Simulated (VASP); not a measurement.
Runs of VASP 6.6.1 on PtSe2. The structure is that of space group P-6m2 (No. 187), or close to it. The cells are those of the table. 

```csv
cell,k mesh,gap on the mesh (eV),largest force (eV/Å)
"a = 3.555, b = 3.555, c = 32.000 Å, angles 90.0, 90.0, 120.0°, 3 atoms",15 × 15 × 1,none,0.05
"a = 3.555, b = 3.555, c = 32.000 Å, angles 90.0, 90.0, 120.0°, 3 atoms",9 × 9 × 1,none,-
"a = 3.566, b = 3.566, c = 32.000 Å, angles 90.0, 90.0, 120.0°, 3 atoms",15 × 15 × 1,none,-
"a = 3.566, b = 3.566, c = 18.515 Å, angles 90.0, 90.0, 120.0°, 3 atoms",9 × 9 × 1,none,(a)
```

Alike in all rows: task single point; level PBE+D3(BJ); potentials or basis VASP PAW PBE potentials, release 64 (Pt, Se); no spin polarisation; cutoff (eV) 400; smearing gaussian 0.1 eV.

**Question.** Estimate the missing entries.

**Answer.** (a) 0.03.

Caveats: spin-orbit coupling is left out, which moves the levels of the heavy elements.

A k mesh can miss the band edges, and the runs leave out spin-orbit coupling on Pt, Se.

A gap of «none» marks levels without a gap at the run's occupations.

Cost: 4 timed runs behind this (PBE+D3(BJ) single point; inputs of 3 atoms) took 58 s to 4.1 min of wall time each, on one MPI rank of Intel Xeon 8259CL. Launch command: `mpirun -np 1 vasp_std > vasp.out`. The hosts were shared with other jobs.
